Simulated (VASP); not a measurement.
# C (Fd-3m) in VASP: single point with PBE

Aim: the single point of C with PBE.

Program: VASP 6.6.1. These are calculated values, not measurements. Logs are shortened: lines on timing, memory, paths and dates and some standing lists are left out, and cuts for length are marked.

**1. The cell of the first run**

The structure is cubic, space group Fd-3m (No. 227). The conventional cell has a = 3.572 Å, b = 3.572 Å, c = 3.572 Å, α = 90.00°, β = 90.00°, γ = 90.00°. Within 2.1 Å of C (site symmetry -43m) lie 4 C at 1.55 Å.

**2. Single point, PBE**

Contents of INCAR:

```
SYSTEM = C
PREC = Accurate
ENCUT = 600
EDIFF = 1E-6
ISMEAR = -1
SIGMA = 0.01
LREAL = Auto
LASPH = .True.
NELM = 120
ALGO = Normal
ISIF = 2
LWAVE = .False.
LCHARG = .False.
GGA = PE
NBANDS = 86
GGA_COMPAT = .False.
```

Contents of KPOINTS:

```
Automatic mesh
0
Gamma
  1 1 1
  0.25 0.25 0.25
```

Contents of POSCAR:

```
C
1.0
   -3.5716218700      3.5716218700      3.5716218700
    3.5716218700     -3.5716218700      3.5716218700
    3.5716218700      3.5716218700     -3.5716218700
C
32
Direct
    0.0000000000      0.0000000000      0.0000000000
    0.0000000000      0.2500000000      0.7500000000
    0.0000000000      0.5000000000      0.5000000000
    0.0000000000      0.7500000000      0.2500000000
    0.2500000000      0.0000000000      0.7500000000
    0.2500000000      0.2500000000      0.5000000000
    0.2500000000      0.5000000000      0.2500000000
    0.2500000000      0.7500000000      0.0000000000
    0.5000000000      0.0000000000      0.5000000000
    0.5000000000      0.2500000000      0.2500000000
    0.5000000000      0.5000000000      0.0000000000
    0.5000000000      0.7500000000      0.7500000000
    0.7500000000      0.0000000000      0.2500000000
    0.7500000000      0.2500000000      0.0000000000
    0.7500000000      0.5000000000      0.7500000000
    0.7500000000      0.7500000000      0.5000000000
    0.0000000000      0.0000000000      0.7500000000
    0.0000000000      0.2500000000      0.5000000000
    0.0000000000      0.5000000000      0.2500000000
    0.0000000000      0.7500000000      0.0000000000
    0.2500000000      0.0000000000      0.5000000000
    0.2500000000      0.2500000000      0.2500000000
    0.2500000000      0.5000000000      0.0000000000
    0.2500000000      0.7500000000      0.7500000000
    0.5000000000      0.0000000000      0.2500000000
    0.5000000000      0.2500000000      0.0000000000
    0.5000000000      0.5000000000      0.7500000000
    0.5000000000      0.7500000000      0.5000000000
    0.7500000000      0.0000000000      0.0000000000
    0.7500000000      0.2500000000      0.7500000000
    0.7500000000      0.5000000000      0.5000000000
    0.7500000000      0.7500000000      0.2500000000
```

Potentials or basis: VASP PAW PBE potentials, release 64 (C).

The run is started by

```sh
$ cat potpaw_PBE.64/C/POTCAR > POTCAR
$ mpirun -np 1 vasp_std > vasp.out
```

OUTCAR:

```text
SYSTEM = C
   PREC = Accurate
   ENCUT = 600
   EDIFF = 1E-6
   ISMEAR = -1
   LREAL = Auto
   LASPH = .True.
   NELM = 120
   ISIF = 2
   GGA = PE

 ion  position               nearest neighbor table
   1  0.000  0.000  0.000-  17 1.55  20 1.55  22 1.55  29 1.55
   2  0.000  0.250  0.750-  17 1.55  18 1.55  23 1.55  30 1.55
   3  0.000  0.500  0.500-  18 1.55  19 1.55  24 1.55  31 1.55
   4  0.000  0.750  0.250-  19 1.55  20 1.55  21 1.55  32 1.55
   5  0.250  0.000  0.750-  17 1.55  21 1.55  24 1.55  26 1.55
   6  0.250  0.250  0.500-  18 1.55  21 1.55  22 1.55  27 1.55
[... 24 lines left out ...]
  31  0.750  0.500  0.500-   3 1.55  10 1.55  15 1.55  16 1.55
  32  0.750  0.750  0.250-   4 1.55  11 1.55  13 1.55  16 1.55

  LATTYP: Found a body centered cubic cell.
 ALAT       =     7.1432437400

  Lattice vectors:

 A1 = (  -3.5716218700,   3.5716218700,   3.5716218700)
 A2 = (   3.5716218700,  -3.5716218700,   3.5716218700)
 A3 = (   3.5716218700,   3.5716218700,  -3.5716218700)

Analysis of symmetry for initial positions (statically):
=====================================================================
 Subroutine PRICEL returns following result:

  LATTYP: Found a face centered cubic cell.
 ALAT       =     3.5716218700

  Lattice vectors:

 A1 = (   1.7858109350,  -1.7858109350,   0.0000000000)
 A2 = (  -0.0000000000,  -1.7858109350,  -1.7858109350)
 A3 = (   1.7858109350,   0.0000000000,  -1.7858109350)

  16 primitive cells build up your supercell.

 Routine SETGRP: Setting up the symmetry group for a
 body centered cubic supercell.

 Subroutine GETGRP returns: Found 48 space group operations
 (whereof 24 operations were pure point group operations)
 out of a pool of 48 trial point group operations.

The static configuration has the point symmetry T_d .
 The point group associated with its full space group is O_h .

Analysis of symmetry for dynamics (positions and initial velocities):
=====================================================================
 Subroutine PRICEL returns following result:

  LATTYP: Found a face centered cubic cell.
 ALAT       =     3.5716218700

  Lattice vectors:

 A1 = (   1.7858109350,  -1.7858109350,   0.0000000000)
 A2 = (  -0.0000000000,  -1.7858109350,  -1.7858109350)
 A3 = (   1.7858109350,   0.0000000000,  -1.7858109350)

  16 primitive cells build up your supercell.

 Routine SETGRP: Setting up the symmetry group for a
 body centered cubic supercell.

 Subroutine GETGRP returns: Found 48 space group operations
 (whereof 24 operations were pure point group operations)
 out of a pool of 48 trial point group operations.

The dynamic configuration has the point symmetry T_d .
 The point group associated with its full space group is O_h .

 Subroutine INISYM returns: Found 48 space group operations
 (whereof 24 operations are pure point group operations),
 and found    16 'primitive' translations

----------------------------------------------------------------------------------------

                                     Primitive cell

  volume of cell :      11.3903

  direct lattice vectors                    reciprocal lattice vectors
     1.785810935 -1.785810935  0.000000000     0.279984846 -0.279984846  0.279984846
    -0.000000000 -1.785810935 -1.785810935    -0.279984846 -0.279984846 -0.279984846
     1.785810935  0.000000000 -1.785810935     0.279984846  0.279984846 -0.279984846

  length of vectors
     2.525518044  2.525518044  2.525518044     0.484947979  0.484947979  0.484947979

  position of ions in fractional coordinates (direct lattice)
     0.000000000  0.000000000  0.000000000
     0.250000000  0.250000000  0.250000000

  ion indices of the primitive-cell ions
   primitive index   ion index
                 1           1
                 2          17

----------------------------------------------------------------------------------------

 KPOINTS: Automatic mesh

Automatic generation of k-mesh.
 Grid dimensions read from file:
 generate k-points for:    1    1    1

 Generating k-lattice:

  Cartesian coordinates                     Fractional coordinates (reciprocal lattice)
     0.000000000  0.139992423  0.139992423     1.000000000  0.000000000  0.000000000
     0.139992423  0.000000000  0.139992423     0.000000000  1.000000000  0.000000000
     0.139992423  0.139992423  0.000000000     0.000000000  0.000000000  1.000000000

  Length of vectors
     0.197979183  0.197979183  0.197979183

  Shift w.r.t. Gamma in fractional coordinates (k-lattice)
     0.250000000  0.250000000  0.250000000

 Subroutine IBZKPT returns following result:
 ===========================================

 Found      1 irreducible k-points:

 Following reciprocal coordinates:
            Coordinates               Weight
  0.250000  0.250000  0.250000      2.000000
   k-points           NKPTS =      1   k-points in BZ     NKDIM =      1   number of bands    NBANDS=     86
   number of dos      NEDOS =    301   number of ions     NIONS =     32
   total plane-waves  NPLWV = 125000
   dimension x,y,z NGX =    50 NGY =   50 NGZ =   50
   dimension x,y,z NGXF=   100 NGYF=  100 NGZF=  100
   ions per type =              32
   NGX,Y,Z   is equivalent  to a cutoff of  13.44, 13.44, 13.44 a.u.
   NGXF,Y,Z  is equivalent  to a cutoff of  26.87, 26.87, 26.87 a.u.
 SYSTEM =  C
   PREC   = accura    normal or accurate (medium, high low for compatibility)
   ISTART =      0    job   : 0-new  1-cont  2-samecut
   ICHARG =      2    charge: 1-file 2-atom 10-const
   ISPIN  =      1    spin polarized calculation?
   LNONCOLLINEAR =      F non collinear calculations
   LSORBIT =      F    spin-orbit coupling
   LASPH  =      T    aspherical Exc in radial PAW
   ENCUT  =  600.0 eV  44.10 Ry    6.64 a.u.  12.36 12.36 12.36*2*pi/ulx,y,z
   NELM   =    120;   NELMIN=  2; NELMDL= -5     # of ELM steps
   EDIFF  = 0.1E-05   stopping-criterion for ELM
   LREAL  =      T    real-space projection
   EDIFFG = 0.1E-04   stopping-criterion for IOM
   NSW    =      0    number of steps for IOM
   IBRION =     -1    ionic relax: 0-MD 1-quasi-New 2-CG
   NFREE  =      0    steps in history (QN), initial steepest desc. (CG)
   ISIF   =      2    stress and relaxation
   ISYM   =      2    0-nonsym 1-usesym 2-fastsym
   POTIM  = 0.5000    time-step for ionic-motion
   TEBEG  =    0.0;   TEEND  =   0.0 temperature during run
   PSTRESS=    0.0 pullay stress
   NELECT =     128.0000    total number of electrons
   NUPDOWN=      -1.0000    fix difference up-down
   EMIN   =  10.00;   EMAX   =-10.00  energy-range for DOS
   EFERMI =   0.00;   METHOD = LEGACY
   ISMEAR =    -1;   SIGMA  =   0.01  broadening in eV -4-tet -1-fermi 0-gaus
   EFERMI_NEDOS =   21; number of points for ismear=-14 and -15
   IALGO  =     38    algorithm
   IMIX   =      4    mixing-type and parameters
     AMIX     =   0.40;   BMIX     =  1.00
     AMIX_MAG =   1.60;   BMIX_MAG =  1.00
  volume/ion in A,a.u.               =       5.70        38.43
  Fermi-wavevector in a.u.,A,eV,Ry     =   1.455211  2.749950 28.812235  2.117640
  Thomas-Fermi vector in A             =   2.572272
   LORBIT       =      0    0 simple, 1 ext, 2 COOP (PROOUT), +10 PAW based schemes
   GGA     = PE    functional components
   LHFCALC =     F    Hartree Fock is set to
   AEXX    =    0.0000 exact exchange contribution
   IVDW    =     0    specifies the selected vdW correction
   LEPSILON=     F    determine dielectric tensor
   LRPA    =     F    only Hartree local field effects (RPA)
 non-spin polarized calculation
  energy-cutoff  :      600.00
  volume of cell :      182.25
 maximum number of plane-waves:      6080
 NGX is ok and might be reduce to    50

 number of electron     127.9999971 magnetization

 Free energy of the ion-electron system (eV)
  ---------------------------------------------------
  ext. energy  EPLUGINS =         0.00000000
  ---------------------------------------------------
  free energy    TOTEN  =      -289.72373123 eV

  energy without entropy =     -289.72373123  energy(sigma->0) =     -289.72373123

 E-fermi :   8.2767     XC(G=0): -13.2193

 val. band max:        7.9509313989   @ k =   0.2500   0.2500   0.2500
 cond. band min:      15.7499756237   @ k =   0.2500   0.2500   0.2500
 fundamental gap:      7.7990442248
 Fermi energy:         8.2767251620

 k-point     1 :       0.2500    0.2500    0.2500
  band No.  band energies     occupation
      1     -10.0282      2.00000
      2     -10.0282      2.00000
      3     -10.0282      2.00000
      4     -10.0282      2.00000
      5      -5.7350      2.00000
      6      -5.7350      2.00000
[... 68 lines left out ...]
     75      15.7500      0.00000
     76      15.7500      0.00000
 [bands above 76 left out]

------------------------ aborting loop because EDIFF is reached ----------------------------------------

  FORCE on cell =-STRESS in cart. coord.  units (eV):
  Direction    XX          YY          ZZ          XY          YZ          ZX
  --------------------------------------------------------------------------------------
  -------------------------------------------------------------------------------------
  Total       -0.2298432     -0.2298432     -0.2298432     -0.0000000     -0.0000000     -0.0000000
  in kB       -2.0206253     -2.0206253     -2.0206253     -0.0000000     -0.0000000     -0.0000000
  external PRESSURE =      -2.0206253 kB  Pullay stress =       0.0000000 kB

 VOLUME and BASIS-vectors are now :
 -----------------------------------------------------------------------------
  energy-cutoff  :      600.00
  volume of cell :      182.25
      direct lattice vectors                 reciprocal lattice vectors
    -3.571621870  3.571621870  3.571621870     0.000000000  0.139992423  0.139992423
     3.571621870 -3.571621870  3.571621870     0.139992423  0.000000000  0.139992423
     3.571621870  3.571621870 -3.571621870     0.139992423  0.139992423  0.000000000

 POSITION                                       TOTAL-FORCE (eV/Angst)
 -----------------------------------------------------------------------------------
      0.00000      0.00000      0.00000         0.000000     -0.000000      0.000000
      3.57162      1.78581     -1.78581         0.000000      0.000000      0.000000
      3.57162      0.00000      0.00000         0.000000      0.000000      0.000000
      3.57162     -1.78581      1.78581         0.000000      0.000000      0.000000
      1.78581      3.57162     -1.78581         0.000000      0.000000      0.000000
      1.78581      1.78581      0.00000         0.000000      0.000000     -0.000000
[... 24 lines left out ...]
      0.89291      2.67872      2.67872        -0.000000      0.000000     -0.000000
      0.89291      0.89291      4.46453        -0.000000      0.000000     -0.000000
 -----------------------------------------------------------------------------------
    total drift:                               -0.000000      0.000000     -0.000000

  FREE ENERGIE OF THE ION-ELECTRON SYSTEM (eV)
  ---------------------------------------------------
  free  energy   TOTEN  =      -289.7237312320 eV

  energy  without entropy=     -289.7237312320  energy(sigma->0) =     -289.72373123
```

It took 64 s on 1 thread of Intel Xeon (Emerald Rapids), shared host; peak memory 0.32 GiB.

What came out:

- Free energy: -289.7237 eV
- Pressure: -0.2 GPa
- Band gap on the k mesh: 7.80 eV

Caveat: the k points lie up to 1.24 Å⁻¹ apart; a shifted mesh leaves out Γ, where band edges can lie.
